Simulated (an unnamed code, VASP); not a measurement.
**CdSe in VASP and in the unnamed code**

The input INCAR:

```
ALGO = Normal
EDIFF = 1E-7
ENCUT = 520
GGA = PE
ISIF = 2
ISMEAR = -1
LASPH = T
LCHARG = F
LREAL = F
LWAVE = F
NBANDS = 26
NELM = 80
PREC = Accurate
SIGMA = 0.02
```

The input KPOINTS:

```
k-points
0
Gamma
  6 6 4
```

Contents of POSCAR:

```
CdSe
1.0
    4.0220845692      0.0000000000      0.0000000000
   -2.0110422846      3.4832274131      0.0000000000
    0.0000000000      0.0000000000      6.6294753853
Cd Se
2 2
Direct
    0.0000000000      0.0000000000      0.0000000000
    0.0000000000      0.0000000000      0.5000000000
    0.3333333333      0.6666666667      0.2500000000
    0.6666666667      0.3333333333      0.7500000000
```

Input for the unnamed code:

```yaml
crystal:
  lattice:
    - [4.0220845692, 0.0, 0.0]
    - [-2.0110422846, 3.4832274131, 0.0]
    - [0.0, 0.0, 6.6294753853]
  atoms:
    - { symbol: Cd, position: [0.0, 0.0, 0.0] }
    - { symbol: Cd, position: [0.0, 0.0, 0.5] }
    - { symbol: Se, position: [0.3333333333, 0.6666666667, 0.25] }
    - { symbol: Se, position: [0.6666666667, 0.3333333333, 0.75] }
kpoints:
  mp_grid: { grid: [6, 6, 4] }
hamiltonian:
  xc: pbe
scf:
  occupations: { method: fermi_dirac, width: 0.02 }
  n_extra_bands: 5
output:
  forces: true
  stress: true
  eigenvalues: true
```

Alike in both runs: task single point; functional PBE; k mesh 6 × 6 × 4; occupations fermi-dirac, width 0.02 eV; no spin polarisation.

|  | VASP | unnamed code |
| --- | --- | --- |
| version | VASP 6.6.1 | unnamed code |
| potentials or method | VASP PAW PBE potentials, release 64 (Cd, Se) | plane waves, PAW |
| plane-wave cutoff (eV) | 520 | 420 |
| valence electrons in the cell | 36 | 72 |

|  | VASP | unnamed code | unnamed code less VASP |
| --- | --- | --- | --- |
| pressure (GPa) | 2.4 | 2.1 | -0.37 |
| traceless stress, the component that is largest in VASP (GPa) | 0.08 | 0.08 | +0.001 |

VASP's potentials hold 36 valence electrons a cell and the unnamed code's 72, so a difference there can come from the potentials and not from the codes.

Time and hardware:

- unnamed code: 1.6 s of wall time on 2 threads of an Arm Neoverse V2, started by `dft run input.yaml --threads 2 --pin off --max-ram 2764MiB --backend cpu --events-out ev --progress --plain --runs-dir out`.

Each run was timed once on a host shared with other jobs, which can slow it. A time includes anything else that the run computed. The unnamed code was a development build.
